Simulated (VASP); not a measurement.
Input of a VASP 6.6.1 run:

POSCAR

```
Al2Cr2Re
1.0
    3.2279880000      0.0000000000      0.0000000000
    1.6139940000     -6.0724920000      0.0000000000
    0.0000000000      0.0000000000     -3.2611760000
Cr Re Al
2 1 2
Direct
    0.1468600000      0.7062800000      0.0000000000
    0.8531400000      0.2937200000      0.0000000000
    0.5000000000      0.0000000000      0.5000000000
    0.2940100000      0.4119800000      0.5000000000
    0.7059900000      0.5880200000      0.5000000000
```

INCAR.step1

```
  PREC = Accurate
  ENCUT = 520
  ISMEAR = -1
  SIGMA = 0.0754
  LREAL = False
  LASPH = True
  NELM = 80
  NBANDS = 26
  GGA = PE
  ALGO = Normal
  EDIFF = 1E-4
  LWAVE = True
  LCHARG = False
```

File INCAR.step2:

```
  PREC = Accurate
  ENCUT = 520
  EDIFF = 1E-6
  ISMEAR = -1
  SIGMA = 0.0754
  LREAL = False
  LASPH = True
  NELM = 80
  ALGO = Normal
  ISIF = 2
  LWAVE = False
  LCHARG = True
  METAGGA = R2SCAN
  LMIXTAU = True
  LELF = True
  LVHAR = True
  NBANDS = 26
  ISTART = 1
```

KPOINTS

```
Automatic mesh
0
Gamma
  9 9 8
```

Potentials or basis: VASP PAW PBE potentials, release 64 (Cr_pv, Re, Al).

Run with:

```console
$ cat potpaw_PBE.64/Cr_pv/POTCAR potpaw_PBE.64/Re/POTCAR potpaw_PBE.64/Al/POTCAR > POTCAR
$ cp INCAR.step1 INCAR
$ mpirun -np 1 vasp_std > vasp.out
$ cp INCAR.step2 INCAR
$ mpirun -np 1 vasp_std > vasp.out
```

Task: Estimate the largest force.

Result: 9.747 eV/Å.

Task: What does it give for the pressure?

Result: 25.2 GPa.

Task: Estimate the band gap on the k mesh.

Result: Zero (an odd number of electrons rules out a gap without spin polarisation).

Stress tensor (GPa, compression positive):
```
53.45  0.00  0.00
 0.00 30.15  0.00
 0.00  0.00 -7.86
```

Caveat: the cell stands under pressure; the PAW data sets were made with another functional, which shifts forces and pressure a little; spin-orbit coupling is left out, which moves the levels of the heavy elements; the run has no spin polarisation. Spin polarisation is off, so any magnetic state and its effect on volume and gap are missing.

The r2SCAN single point behind this (5 atoms in its input) took 7.9 min of wall time on one MPI rank of Intel Xeon Platinum 8259CL (Skylake/Cascade Lake). The host was shared with other jobs, which can slow a run.
